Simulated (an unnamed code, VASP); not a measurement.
## Two plane-wave programs on NbH2

File INCAR:

```
SYSTEM = NbH2
PREC = Accurate
ENCUT = 520
EDIFF = 1E-6
ISMEAR = 0
SIGMA = 0.1
LREAL = .FALSE.
LASPH = .TRUE.
NELM = 100
ALGO = Normal
ISIF = 2
LWAVE = .FALSE.
LCHARG = .FALSE.
GGA = PS
NBANDS = 14
```

The input KPOINTS:

```
regular mesh
0
G
  16 16 16
  0 0 0
```

POSCAR

```
NbH2
1.0
    0.0000000000      2.2799277583      2.2799277583
    2.2799277583      0.0000000000      2.2799277583
    2.2799277583      2.2799277583      0.0000000000
Nb H
1 2
Direct
    0.0000000000      0.0000000000      0.0000000000
    0.2500000000      0.2500000000      0.2500000000
    0.7500000000      0.7500000000      0.7500000000
```

Input for the unnamed code:

```yaml
crystal:
  lattice:
    - [0.0, 2.2799277583, 2.2799277583]
    - [2.2799277583, 0.0, 2.2799277583]
    - [2.2799277583, 2.2799277583, 0.0]
  atoms:
    - { symbol: Nb, position: [0.0, 0.0, 0.0] }
    - { symbol: H, position: [0.25, 0.25, 0.25] }
    - { symbol: H, position: [0.75, 0.75, 0.75] }
basis:
  ecutwfc: 420
kpoints:
  mp_grid: { grid: [16, 16, 16] }
  band_path:
    path:
      - [[0.0, 0.0, 0.0], [0.5, 0.0, 0.5], [0.625, 0.25, 0.625]]
      - [[0.375, 0.375, 0.75], [0.0, 0.0, 0.0], [0.5, 0.5, 0.5], [0.5, 0.25, 0.75], [0.5, 0.0, 0.5]]
    npoints: 14
hamiltonian:
  xc: pbesol
scf:
  occupations: { method: gaussian, width: 0.1 }
  n_extra_bands: 7
output:
  forces: true
  stress: true
  eigenvalues: true
  populations: true
  dos: { projected: true, de: 0.02, nscf_kmesh: { grid: [24, 24, 24] } }
  bader: true
  write_density: true
  write_potential: true
  elf: true
  volumetric_format: npy
```

Alike in both runs: task single point; functional PBEsol; k mesh 16 × 16 × 16; occupations gaussian, width 0.1 eV; no spin polarisation.

|  | VASP | unnamed code |
| --- | --- | --- |
| version | VASP 6.6.1 | unnamed code |
| potentials or method | VASP PAW PBE potentials, release 64 (Nb_sv, H) | scalar-relativistic, plane waves, PAW |
| plane-wave cutoff (eV) | 520 | 420 |
| valence electrons in the cell | 15 | 15 |

VASP gave:

| Quantity | Value |
| --- | --- |
| gap on the k mesh at the Fermi level (eV) | none |
| pressure (GPa) | -5.4 |

Problem. Estimate the unnamed code's values.

Solution. gap on the k mesh at the Fermi level (eV): none; pressure (GPa): -5.0.

VASP's potentials were made for PBE, not for PBEsol. A gap of «none» marks a metal or a gap that the smearing closes.

How long it took:

|  | unnamed code | VASP |
| --- | --- | --- |
| wall time | 26 s | not given |
| run on | 1 thread | 1 core |
| processor | AMD EPYC 7R43 (Zen 3) | AMD EPYC 7R43 (Zen 3) |
| launch command | `dft run input.yaml --threads 1 --pin off --max-ram 2560MiB --backend cpu --events-out ev --progress --plain --runs-dir out` | `mpirun -np 1 vasp_std > vasp.out` |

Each run was timed once on a host shared with other jobs, which can slow it. A time includes anything else that the run computed. The unnamed code was a development build.
